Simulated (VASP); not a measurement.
Write the native input for VASP 6.6.1 that does the following.

| Property | Result |
| --- | --- |
| Task | single point |
| Functional | PBE |
| Potentials or basis | VASP PAW PBE potentials, release 64 (In_d, O) |
| Cutoff | 520 eV |
| k mesh | 12 × 12 × 2 |
| Occupations | gaussian, width 0.03 eV |
| Spin | no spin polarisation |
| Dipole correction | no |
| Further INCAR settings | ALGO = Normal; EDIFF = 1e-06; NBANDS = 27 |

The structure of InO lies in POSCAR:

```
InO
1.0
    3.7299029054      0.0000000000      0.0000000000
   -1.8649514527      3.2301906697      0.0000000000
    0.0000000000      0.0000000000     15.8771000000
In O
2 2
Direct
    0.6666666667      0.3333333333      0.5900210000
    0.6666666667      0.3333333333      0.4099790000
    0.0000000000      0.0000000000      0.6398670000
    0.0000000000      0.0000000000      0.3601330000
```

This cell differs from its parent crystal: strain +0.080 along x and y, +0.000 along z.

The input as run:

INCAR

```
SYSTEM = InO
  ALGO = Normal
  EDIFF = 1E-6
  ENCUT = 520
  GGA = PE
  ISIF = 2
  ISMEAR = 0
  LASPH = .True.
  LCHARG = .True.
  LELF = .True.
  LREAL = .False.
  LVHAR = .True.
  LWAVE = .False.
  NBANDS = 27
  NELM = 100
  PREC = Accurate
  SIGMA = 0.03
```

KPOINTS

```
k-points
0
Gamma
  12 12 2
  0 0 0
```

Potentials or basis: VASP PAW PBE potentials, release 64 (In_d, O).

Command:

```bash
$ cat potpaw_PBE.64/In_d/POTCAR potpaw_PBE.64/O/POTCAR > POTCAR
$ mpirun -np 1 vasp_std > vasp.out
```

Results of the run:

| Property | Result |
| --- | --- |
| Largest force | 0.964 eV/Å |
| Band gap on the k mesh | 0.17 eV (least direct gap 0.56 eV) |

Caveat: the cell differs from its parent crystal (strain +0.080 along x and y, +0.000 along z); there is no dipole correction, which matters where the two faces differ; spin-orbit coupling is left out, which moves the levels of the heavy elements.

Wall time 2.1 min on 1 thread of Intel(R) Xeon(R) 6975P-C (Granite Rapids) (shared host), peak memory 0.38 GiB.
